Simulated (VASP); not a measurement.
Input of a VASP 6.6.1 run:

INCAR

```
SYSTEM = Li
ALGO = Normal
EDIFF = 1E-7
EDIFFG = -0.02
ENCUT = 750
GGA = PS
GGA_COMPAT = .False.
IBRION = 2
ISIF = 3
ISMEAR = -1
LASPH = .True.
LCHARG = .False.
LREAL = .False.
LWAVE = .False.
NELM = 120
NELMIN = 4
NSW = 80
PREC = Accurate
SIGMA = 0.1
```

The input KPOINTS:

```
k-points
0
Gamma
  8 8 5
  0 0 0
```

The input POSCAR:

```
Li
1.0
    3.1110000000      0.0000000000      0.0000000000
   -1.5555000000      2.6942100000      0.0000000000
    0.0000000000      0.0000000000      5.0930000000
Li
2
Direct
    0.3333333333      0.6666666667      0.2500000000
    0.6666666667      0.3333333333      0.7500000000
```

Potentials or basis: VASP PAW PBE potentials, release 64 (Li_sv).

Launch:

```sh
$ cat potpaw_PBE.64/Li_sv/POTCAR > POTCAR
$ mpirun -np 1 vasp_std > vasp.out
```

Estimate the band gap on the k mesh.

zero (bands 3 and 4 overlap by 3.37 eV).

What does it give for the space group after relaxing (to 0.1 Å)?

P6_3/mmc (No. 194).

Final structure:
```
CELL_PARAMETERS angstrom
3.06305 0.00000 0.00000
-1.53153 2.65269 0.00000
0.00000 0.00000 4.93965
ATOMIC_POSITIONS crystal
Li 0.33333 0.66667 0.25000
Li 0.66667 0.33333 0.75000
```

Run time: the PBEsol cell relaxation behind this (2 atoms in its input) took 30 s of wall time on one MPI rank of Intel Xeon 8481C. The host was shared, so the time is rough.
